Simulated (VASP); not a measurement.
NbPdSe4, 6 atoms in the cell. Symmetry: P-3m1, No. 164, trigonal system. Conventional cell: a = 3.613 Å, b = 3.613 Å, c = 13.677 Å, α = 90.00°, β = 90.00°, γ = 120.00°. Nb (site symmetry -3m) has 6 Se at 2.73 Å and 6 Nb at 3.61 Å within 3.7 Å. Within 3.7 Å of Pd (site symmetry -3m) lie 6 Se at 2.67 Å and 6 Pd at 3.61 Å. Within 3.7 Å of Se (site symmetry 3m) lie 3 Pd at 2.67 Å and 6 Se at 3.61 Å. Within 3.7 Å of Se (site symmetry 3m) lie 3 Nb at 2.73 Å and 6 Se at 3.61 Å. The cell was generated, and may not be a known phase.

| Property | Result |
| --- | --- |
| Program | VASP 6.6.1 |
| Task | single point |
| Functional | PBE |
| Potentials or basis | VASP PAW PBE potentials, release 64 (Nb_sv, Pd, Se) |
| Cutoff | 520 eV |
| k mesh | 6 × 6 × 2 |
| Occupations | gaussian, width 0.1 eV |
| Spin | no spin polarisation |
| Dipole correction | no |
| Further INCAR settings | ALGO = Normal; EDIFF = 1e-07; NBANDS = 32 |

Potentials or basis: VASP PAW PBE potentials, release 64 (Nb_sv, Pd, Se).

The run is started by

```sh
$ cat potpaw_PBE.64/Nb_sv/POTCAR potpaw_PBE.64/Pd/POTCAR potpaw_PBE.64/Se/POTCAR > POTCAR
$ mpirun -np 1 vasp_std > vasp.out
```

Hardware: 1 thread of Intel(R) Xeon(R) 6975P-C (Granite Rapids), with other jobs on the host.

Problem. How long does it take, and how much memory?

Solution. Wall time 54 s on 1 thread of Intel(R) Xeon(R) 6975P-C (Granite Rapids) (shared host), peak memory 0.3 GiB. Counts: scf iterations 19, k points 14.
